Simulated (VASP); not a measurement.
A run of VASP 6.6.1 is set up as follows.

INCAR

```
SYSTEM = Cr
PREC = Accurate ; ENCUT = 520
EDIFF = 1E-6 ; ISMEAR = -1
SIGMA = 0.05 ; LREAL = .False.
LASPH = .True. ; NELM = 80
ALGO = Normal ; ISIF = 2
LWAVE = .False. ; LCHARG = .True.
GGA = PE ; LELF = .True.
LVHAR = .True. ; NBANDS = 32
```

The input KPOINTS:

```
regular mesh
0
Gamma
  10 10 10
  0 0 0
```

Contents of POSCAR:

```
Cr
1.0
    2.9688993551      2.9688993551      0.0000000000
    2.9688993551      0.0000000000      2.9688993551
    2.9688993551      0.0000000000     -2.9688993551
Cr
4
Direct
    0.0000000000      0.0000000000      0.0000000000
    0.0000000000      0.5000000000      0.5000000000
    0.5000000000      0.2500000000      0.7500000000
    0.5000000000      0.7500000000      0.2500000000
```

Potentials or basis: VASP PAW PBE potentials, release 64 (Cr_pv).

The run is started by

```sh
$ cat potpaw_PBE.64/Cr_pv/POTCAR > POTCAR
$ mpirun -np 1 vasp_std > vasp.out
```

What does it give for the band gap on the k mesh?

Zero (bands 24 and 25 overlap by 0.31 eV).

Estimate the pressure.

-25.0 GPa.

Caveat: the cell stands under tension; the run has no spin polarisation. Spin polarisation is off, so any magnetic state and its effect on volume and gap are missing.

Timing: the PBE single point behind this (4 atoms in its input) took 88 s on one MPI rank of Intel Xeon 8259CL. The host was shared with other jobs.
